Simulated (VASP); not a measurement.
Crystal: CuO.

```
Cu O
1.0
     2.55255    0.00000    0.00000
     0.00000    2.55255    0.00000
     0.00000    0.00000    2.55255
Cu O
1 1
Cartesian
  0.0000 0.0000 0.0000
  1.2763 1.2763 1.2763
```

Base run:

```yaml
Program: VASP 6.6.1
Functional: PBEsol
Potentials_or_basis: VASP PAW PBE potentials, release 64 (Cu, O)
Cutoff: 600 eV
k_mesh: 7 × 7 × 7
Occupations: gaussian, width 0.05 eV
Spin: collinear spin, ferromagnetic start
Starting_moments: "[0.47, 0.75] μB"
Fixed_moment: 1.1 μB
Hubbard_terms: Cu d U = 4.0 eV
```

Its results: pressure 10.7 GPa; site moments Cu +0.45; O +0.60 μB.

**Question.** The run is repeated on the same cell with these changes: fixed moment from 1.1 μB to 0.75 μB; moments at the start from [0.47, 0.75] to [0.32, 0.53]. What comes out?

**Answer.** Pressure 6.6 GPa; site moments Cu +0.31; O +0.41 μB.

Caveats: the cell stands under pressure; the PAW data sets were made with another functional, which shifts forces and pressure a little; the total moment is fixed, so each spin has its own Fermi level and the state may be an excited one; a cell with one magnetic atom can't hold antiferromagnetic order, which such compounds often take.

Of two timed runs behind this (PBEsol+U single point; inputs of 2 atoms), the shorter needed 7 s of wall time and the longer 7.5 s, on one MPI rank of Intel Xeon 8481C. Launch command: `mpirun -np 1 vasp_std > vasp.out`. The hosts were shared with other jobs.
